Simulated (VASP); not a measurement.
A run of VASP 6.6.1 is set up as follows.

Contents of POSCAR:

```
Ca2C
1.0
    0.0000000000      3.1285803954      3.1285803954
    3.1285803954      0.0000000000      3.1285803954
    3.1285803954      3.1285803954      0.0000000000
C Ca
1 2
Direct
    0.0000000000      0.0000000000      0.0000000000
    0.2500000000      0.2500000000      0.2500000000
    0.7500000000      0.7500000000      0.7500000000
```

The input INCAR.step1:

```
  PREC = Accurate
  ENCUT = 520
  ISMEAR = 0
  SIGMA = 0.01
  LREAL = F
  LASPH = T
  NELM = 80
  NBANDS = 19
  GGA = PE
  ALGO = Normal
  EDIFF = 1E-4
  LWAVE = T
  LCHARG = F
```

Contents of INCAR.step2:

```
  PREC = Accurate
  ENCUT = 520
  EDIFF = 1E-7
  ISMEAR = 0
  SIGMA = 0.01
  LREAL = F
  LASPH = T
  NELM = 80
  ALGO = Normal
  ISIF = 2
  LWAVE = F
  LCHARG = F
  METAGGA = R2SCAN
  LMIXTAU = T
  NBANDS = 19
  ISTART = 1
```

File KPOINTS:

```
regular mesh
0
Gamma
  8 8 8
```

Potentials or basis: VASP PAW PBE potentials, release 64 (C, Ca_sv).

Command:

```console
$ cat potpaw_PBE.64/C/POTCAR potpaw_PBE.64/Ca_sv/POTCAR > POTCAR
$ cp INCAR.step1 INCAR
$ mpirun -np 1 vasp_std > vasp.out
$ cp INCAR.step2 INCAR
$ mpirun -np 1 vasp_std > vasp.out
```

Problem. Predict the band gap on the k mesh.

Solution. 0.40 eV.

Problem. What does it give for the pressure?

Solution. 0.4 GPa.

Caveat: the structure was generated, so it needn't be the stable form of Ca2C; semilocal functionals underestimate gaps, and a narrow one can read as zero; the PAW data sets were made with another functional, which shifts forces and pressure a little. A k mesh can miss the band edges.

Timing: the r2SCAN single point behind this (3 atoms in its input) took 3.8 min of wall time on one MPI rank of Intel Xeon Platinum 8488C (Sapphire Rapids). The host was shared with other jobs, which can slow a run.
